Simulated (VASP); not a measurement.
A run of VASP 6.6.1:

Contents of INCAR:

```
PREC     = Accurate       # precision mode
ENCUT    = 600            # plane-wave cutoff, eV
EDIFF    = 1E-6           # SCF threshold, eV
ISMEAR   = 0              # smearing method
SIGMA    = 0.02           # smearing width, eV
LREAL    = F              # projectors in reciprocal space
LASPH    = T              # aspherical terms in the spheres
NELM     = 120            # most SCF steps
ALGO     = Normal         # electronic algorithm
ISIF     = 2              # what is computed and relaxed
LWAVE    = F              # write WAVECAR
LCHARG   = F              # write CHGCAR
GGA      = PE             # functional
NBANDS   = 24             # bands
GGA_COMPAT= F
```

File KPOINTS:

```
regular mesh
0
Gamma
  6 6 6
```

Contents of POSCAR:

```
SrO
1.0
    3.6734772213      0.0000000000      0.0000000000
    0.0000000000      3.6734772213      0.0000000000
    0.0000000000      0.0000000000      5.1950812895
Sr O
2 2
Direct
    0.0000000000      0.0000000000      0.0000000000
    0.5000000000      0.5000000000      0.5000000000
    0.5000000000      0.5000000000      0.0000000000
    0.0000000000      1.0000000000      0.5000000000
```

Potentials or basis: VASP PAW PBE potentials, release 64 (Sr_sv, O).

Launch:

```sh
$ cat potpaw_PBE.64/Sr_sv/POTCAR potpaw_PBE.64/O/POTCAR > POTCAR
$ mpirun -np 1 vasp_std > vasp.out
```

Hardware: 1 thread of Intel Xeon 8481C, with other jobs on the host.

Problem. How long does it take, and how much memory?

Solution. It took 85 s on 1 thread of Intel Xeon 8481C, with other jobs on the host, peak memory 0.23 GiB. Counts: scf iterations 13, k points 40.
